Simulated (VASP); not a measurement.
# Ti3Si4Ni (I4mm) in VASP: single point with PBE

Aim: the single point of Ti3Si4Ni with PBE.

Program: VASP 6.6.1. These are calculated values, not measurements. Logs are shortened: lines on timing, memory, paths and dates and some standing lists are left out, and cuts for length are marked.

## 1. The cell of the first run

Symmetry: I4mm, No. 107, tetragonal system. The conventional cell has a = 4.553 Å, b = 4.553 Å, c = 10.916 Å, α = 90.00°, β = 90.00°, γ = 90.00°. Ti (site symmetry 2mm) has 6 Si at 2.61 to 2.73 Å and 6 Ti at 2.68 to 3.22 Å and 2 Ni at 2.87 Å within 3.4 Å. Ti (site symmetry 4mm) has 6 Si at 2.55 to 2.69 Å and 4 Ti at 2.68 Å and 4 Ni at 3.24 Å within 3.4 Å. Si (site symmetry 2mm) has 2 Ni at 2.48 Å and 8 Si at 2.59 to 3.22 Å and 4 Ti at 2.63 to 2.73 Å within 3.3 Å. Si (site symmetry 4mm) has 5 Ti at 2.55 to 2.72 Å and 8 Si at 2.59 to 3.23 Å and 1 Ni at 3.24 Å within 3.4 Å. Within 3.3 Å of Si (site symmetry 4mm) lie 1 Ni at 2.44 Å and 5 Ti at 2.61 to 2.69 Å and 8 Si at 2.70 to 3.23 Å. Ni (site symmetry 4mm) has 6 Si at 2.44 to 3.24 Å and 8 Ti at 2.87 to 3.24 Å within 3.3 Å.

## 2. Single point, PBE

The input, INCAR:

```
  PREC = Accurate
  ENCUT = 520
  EDIFF = 1E-6
  ISMEAR = 0
  SIGMA = 0.1
  LREAL = False
  LASPH = True
  NELM = 100
  ALGO = Normal
  ISIF = 2
  LWAVE = False
  LCHARG = True
  GGA = PE
  LELF = True
  LVHAR = True
  NBANDS = 41
```

The input, KPOINTS:

```
regular mesh
0
Gamma
  12 12 12
```

The input, POSCAR:

```
Ti3Si4Ni
1.0
   -2.2766360308      2.2766360308      5.4579576369
    2.2766360308     -2.2766360308      5.4579576369
    2.2766360308      2.2766360308     -5.4579576369
Ti Si Ni
3 4 1
Direct
    0.6830057219      0.1830057219      0.5000000000
    0.1830057219      0.6830057219      0.5000000000
    0.8126285453      0.8126285453      0.0000000000
    0.9333110069      0.4333110069      0.5000000000
    0.4333110069      0.9333110069      0.5000000000
    0.0460392417      0.0460392417      0.0000000000
    0.5658926302      0.5658926302      0.0000000000
    0.3428061254      0.3428061254      0.0000000000
```

Potentials or basis: VASP PAW PBE potentials, release 64 (Ti_sv, Si, Ni).

Launch:

```
$ cat potpaw_PBE.64/Ti_sv/POTCAR potpaw_PBE.64/Si/POTCAR potpaw_PBE.64/Ni/POTCAR > POTCAR
$ mpirun -np 1 vasp_std > vasp.out
```

OUTCAR:

```text
PREC = Accurate
   ENCUT = 520
   EDIFF = 1E-6
   ISMEAR = 0
   LREAL = False
   LASPH = True
   NELM = 100
   ISIF = 2
   GGA = PE

 ion  position               nearest neighbor table
   1  0.683  0.183  0.500-   7 2.61   7 2.61   3 2.68   3 2.68   6 2.72   6 2.72   5 2.73   4 2.73
                             8 2.87   8 2.87
   2  0.183  0.683  0.500-   7 2.61   7 2.61   3 2.68   3 2.68   6 2.72   6 2.72   4 2.73   5 2.73
                             8 2.87   8 2.87
   3  0.813  0.813  0.000-   6 2.55   4 2.63   5 2.63   4 2.63   5 2.63   2 2.68   1 2.68   1 2.68
                             2 2.68   7 2.69
   4  0.933  0.433  0.500-   8 2.48   8 2.48   6 2.59   6 2.59   3 2.63   3 2.63   7 2.70   7 2.70
                             2 2.73   1 2.73
   5  0.433  0.933  0.500-   8 2.48   8 2.48   6 2.59   6 2.59   3 2.63   3 2.63   7 2.70   7 2.70
                             1 2.73   2 2.73
   6  0.046  0.046  0.000-   3 2.55   4 2.59   5 2.59   4 2.59   5 2.59   2 2.72   1 2.72   1 2.72
                             2 2.72
   7  0.566  0.566  0.000-   8 2.44   1 2.61   2 2.61   1 2.61   2 2.61   3 2.69   5 2.70   4 2.70
                             5 2.70   4 2.70
   8  0.343  0.343  0.000-   7 2.44   5 2.48   4 2.48   4 2.48   5 2.48   2 2.87   1 2.87   2 2.87
                             1 2.87

  LATTYP: Found a body centered tetragonal cell.
 ALAT       =     4.5532720616
 C/A-ratio  =     2.3973782208

  Lattice vectors:

 A1 = (  -2.2766360308,   2.2766360308,   5.4579576369)
 A2 = (   2.2766360308,  -2.2766360308,   5.4579576369)
 A3 = (   2.2766360308,   2.2766360308,  -5.4579576369)

Analysis of symmetry for initial positions (statically):
=====================================================================
 Subroutine PRICEL returns:
 Original cell was already a primitive cell.

 Routine SETGRP: Setting up the symmetry group for a
 body centered tetragonal supercell.

 Subroutine GETGRP returns: Found  8 space group operations
 (whereof  8 operations were pure point group operations)
 out of a pool of 16 trial point group operations.

The static configuration has the point symmetry C_4v.

Analysis of symmetry for dynamics (positions and initial velocities):
=====================================================================
 Subroutine PRICEL returns:
 Original cell was already a primitive cell.

 Routine SETGRP: Setting up the symmetry group for a
 body centered tetragonal supercell.

 Subroutine GETGRP returns: Found  8 space group operations
 (whereof  8 operations were pure point group operations)
 out of a pool of 16 trial point group operations.

The dynamic configuration has the point symmetry C_4v.

 Subroutine INISYM returns: Found  8 space group operations
 (whereof  8 operations are pure point group operations),
 and found     1 'primitive' translations

----------------------------------------------------------------------------------------

                                     Primitive cell

  volume of cell :     113.1559

  direct lattice vectors                    reciprocal lattice vectors
    -2.276636031  2.276636031  5.457957637     0.000000000  0.219622282  0.091609359
     2.276636031 -2.276636031  5.457957637     0.219622282  0.000000000  0.091609359
     2.276636031  2.276636031 -5.457957637     0.219622282  0.219622282  0.000000000

  length of vectors
     6.336832395  6.336832395  6.336832395     0.237962647  0.237962647  0.310592810

  position of ions in fractional coordinates (direct lattice)
     0.683005722  0.183005722  0.500000000
     0.183005722  0.683005722  0.500000000
     0.812628545  0.812628545  0.000000000
     0.933311007  0.433311007  0.500000000
     0.433311007  0.933311007  0.500000000
     0.046039242  0.046039242  0.000000000
     0.565892630  0.565892630  0.000000000
     0.342806125  0.342806125  0.000000000

  ion indices of the primitive-cell ions
   primitive index   ion index
                 1           1
                 2           2
                 3           3
                 4           4
                 5           5
                 6           6
                 7           7
                 8           8

----------------------------------------------------------------------------------------

 KPOINTS: regular mesh

Automatic generation of k-mesh.
 Grid dimensions read from file:
 generate k-points for:   12   12   12

 Generating k-lattice:

  Cartesian coordinates                     Fractional coordinates (reciprocal lattice)
     0.000000000  0.018301857  0.007634113     0.083333333  0.000000000 -0.000000000
     0.018301857  0.000000000  0.007634113     0.000000000  0.083333333 -0.000000000
     0.018301857  0.018301857  0.000000000     0.000000000  0.000000000  0.083333333

  Length of vectors
     0.019830221  0.019830221  0.025882734

  Shift w.r.t. Gamma in fractional coordinates (k-lattice)
     0.000000000  0.000000000  0.000000000

 Subroutine IBZKPT returns following result:
 ===========================================

 Found    163 irreducible k-points:

 Following reciprocal coordinates:
            Coordinates               Weight
  0.000000  0.000000  0.000000      1.000000
  0.083333  0.000000  0.000000      8.000000
  0.166667  0.000000  0.000000      8.000000
  0.250000  0.000000  0.000000      8.000000
  0.333333  0.000000  0.000000      8.000000
  0.416667 -0.000000  0.000000      8.000000
[... 16 lines left out ...]
  0.500000  0.166667  0.000000     16.000000
 -0.416667  0.166667 -0.000000     16.000000
 [... further k-points ...]
   k-points           NKPTS =    163   k-points in BZ     NKDIM =    163   number of bands    NBANDS=     41
   number of dos      NEDOS =    301   number of ions     NIONS =      8
   total plane-waves  NPLWV = 110592
   dimension x,y,z NGX =    48 NGY =   48 NGZ =   48
   dimension x,y,z NGXF=    96 NGYF=   96 NGZF=   96
   ions per type =               3   4   1
   NGX,Y,Z   is equivalent  to a cutoff of  12.59, 12.59, 12.59 a.u.
   NGXF,Y,Z  is equivalent  to a cutoff of  25.19, 25.19, 25.19 a.u.
 SYSTEM =  unknown system
   PREC   = accura    normal or accurate (medium, high low for compatibility)
   ISTART =      0    job   : 0-new  1-cont  2-samecut
   ICHARG =      2    charge: 1-file 2-atom 10-const
   ISPIN  =      1    spin polarized calculation?
   LNONCOLLINEAR =      F non collinear calculations
   LSORBIT =      F    spin-orbit coupling
   LASPH  =      T    aspherical Exc in radial PAW
   ENCUT  =  520.0 eV  38.22 Ry    6.18 a.u.  11.78 11.78 11.78*2*pi/ulx,y,z
   NELM   =    100;   NELMIN=  2; NELMDL= -5     # of ELM steps
   EDIFF  = 0.1E-05   stopping-criterion for ELM
   LREAL  =      F    real-space projection
   EDIFFG = 0.1E-04   stopping-criterion for IOM
   NSW    =      0    number of steps for IOM
   IBRION =     -1    ionic relax: 0-MD 1-quasi-New 2-CG
   NFREE  =      0    steps in history (QN), initial steepest desc. (CG)
   ISIF   =      2    stress and relaxation
   ISYM   =      2    0-nonsym 1-usesym 2-fastsym
   POTIM  = 0.5000    time-step for ionic-motion
   TEBEG  =    0.0;   TEEND  =   0.0 temperature during run
   PSTRESS=    0.0 pullay stress
   NELECT =      62.0000    total number of electrons
   NUPDOWN=      -1.0000    fix difference up-down
   EMIN   =  10.00;   EMAX   =-10.00  energy-range for DOS
   EFERMI =   0.00;   METHOD = LEGACY
   ISMEAR =     0;   SIGMA  =   0.10  broadening in eV -4-tet -1-fermi 0-gaus
   EFERMI_NEDOS =   21; number of points for ismear=-14 and -15
   IALGO  =     38    algorithm
   IMIX   =      4    mixing-type and parameters
     AMIX     =   0.40;   BMIX     =  1.00
     AMIX_MAG =   1.60;   BMIX_MAG =  1.00
  volume/ion in A,a.u.               =      14.14        95.45
  Fermi-wavevector in a.u.,A,eV,Ry     =   1.339614  2.531503 24.416540  1.794565
  Thomas-Fermi vector in A             =   2.467992
   LORBIT       =      0    0 simple, 1 ext, 2 COOP (PROOUT), +10 PAW based schemes
   GGA     = PE    functional components
   LHFCALC =     F    Hartree Fock is set to
   AEXX    =    0.0000 exact exchange contribution
   IVDW    =     0    specifies the selected vdW correction
   LEPSILON=     F    determine dielectric tensor
   LRPA    =     F    only Hartree local field effects (RPA)
 non-spin polarized calculation
 Gauss-broadening in eV      SIGMA  =   0.10
  energy-cutoff  :      520.00
  volume of cell :      113.16
 maximum number of plane-waves:      3066
   NGX = 23   NGY = 23   NGZ = 23

 number of electron      62.0000008 magnetization

 Free energy of the ion-electron system (eV)
  ---------------------------------------------------
  ext. energy  EPLUGINS =         0.00000000
  ---------------------------------------------------
  free energy    TOTEN  =       -53.53939895 eV

  energy without entropy =      -53.50546021  energy(sigma->0) =      -53.52242958

 E-fermi :   9.7301     XC(G=0): -11.7942

 val. band max:        9.7283017435   @ k =  -0.1667   0.1667   0.0833
 cond. band min:       9.7311255664   @ k =  -0.2500  -0.4167   0.1667
 fundamental gap:      0.0028238229
 Fermi energy:         9.7300695205

 k-point     1 :       0.0000    0.0000    0.0000
  band No.  band energies     occupation
      1     -46.8159      2.00000
      2     -46.7793      2.00000
      3     -46.3655      2.00000
      4     -23.2217      2.00000
      5     -23.2217      2.00000
      6     -23.1408      2.00000
[... 33 lines left out ...]
     40      12.5670      0.00000
     41      12.6870      0.00000

 k-point     2 :       0.0833    0.0000    0.0000
  band No.  band energies     occupation
      1     -46.8151      2.00000
      2     -46.7797      2.00000
      3     -46.3659      2.00000
      4     -23.2197      2.00000
      5     -23.2192      2.00000
      6     -23.1413      2.00000
[... 957 lines left out ...]
     40      12.7497      0.00000
     41      12.8163      0.00000

 k-point    24 :      -0.4167    0.1667   -0.0000
  band No.  band energies     occupation
      1     -46.7988      2.00000
      2     -46.7895      2.00000
      3     -46.3726      2.00000
      4     -23.2132      2.00000
      5     -23.1720      2.00000
      6     -23.1584      2.00000
[... 33 lines left out ...]
     40      12.6508      0.00000
     41      12.8552      0.00000

 [... further k-points ...]

------------------------ aborting loop because EDIFF is reached ----------------------------------------

  FORCE on cell =-STRESS in cart. coord.  units (eV):
  Direction    XX          YY          ZZ          XY          YZ          ZX
  --------------------------------------------------------------------------------------
  -------------------------------------------------------------------------------------
  Total        0.0076239      0.0076239     -0.0993277      0.0000000     -0.0000000      0.0000000
  in kB        0.1079464      0.1079464     -1.4063832      0.0000000     -0.0000000      0.0000000
  external PRESSURE =      -0.3968301 kB  Pullay stress =       0.0000000 kB

 VOLUME and BASIS-vectors are now :
 -----------------------------------------------------------------------------
  energy-cutoff  :      520.00
  volume of cell :      113.16
      direct lattice vectors                 reciprocal lattice vectors
    -2.276636031  2.276636031  5.457957637     0.000000000  0.219622282  0.091609359
     2.276636031 -2.276636031  5.457957637     0.219622282  0.000000000  0.091609359
     2.276636031  2.276636031 -5.457957637     0.219622282  0.219622282  0.000000000

 POSITION                                       TOTAL-FORCE (eV/Angst)
 -----------------------------------------------------------------------------------
      0.00000      2.27664      1.99767        -0.000000     -0.000000      0.004807
      2.27664      0.00000      1.99767         0.000000      0.000000      0.004807
      0.00000      0.00000      8.87058        -0.000000     -0.000000     -0.004879
      0.00000      2.27664      4.72999         0.000000     -0.000000     -0.002789
      2.27664      0.00000      4.72999        -0.000000      0.000000     -0.002789
      0.00000      0.00000      0.50256         0.000000      0.000000      0.003224
      0.00000      0.00000      6.17724         0.000000      0.000000      0.006105
      0.00000      0.00000      3.74204         0.000000      0.000000     -0.008486
 -----------------------------------------------------------------------------------
    total drift:                                0.000001      0.000001      0.000016

  FREE ENERGIE OF THE ION-ELECTRON SYSTEM (eV)
  ---------------------------------------------------
  free  energy   TOTEN  =       -53.5393989488 eV

  energy  without entropy=      -53.5054602072  energy(sigma->0) =      -53.52242958
```

It took 31 min on 1 thread of AMD EPYC (Zen 3), shared host; peak memory 0.76 GiB.

Results:

```
Free energy            : -53.5394 eV
Pressure               : 0.0 GPa
Largest force          : 0.008 eV/Å
Band gap on the k mesh : zero (bands 31 and 32 overlap by 0.50 eV)
```

Forces on the atoms (eV/Å):
```
Ti   0.000  0.000  0.005
Ti   0.000  0.000  0.005
Ti   0.000  0.000 -0.005
Si   0.000  0.000 -0.003
Si   0.000  0.000 -0.003
Si   0.000  0.000  0.003
Si   0.000  0.000  0.006
Ni   0.000  0.000 -0.008
```

Spin polarisation is off, so any magnetic state and its effect on volume and gap are missing.
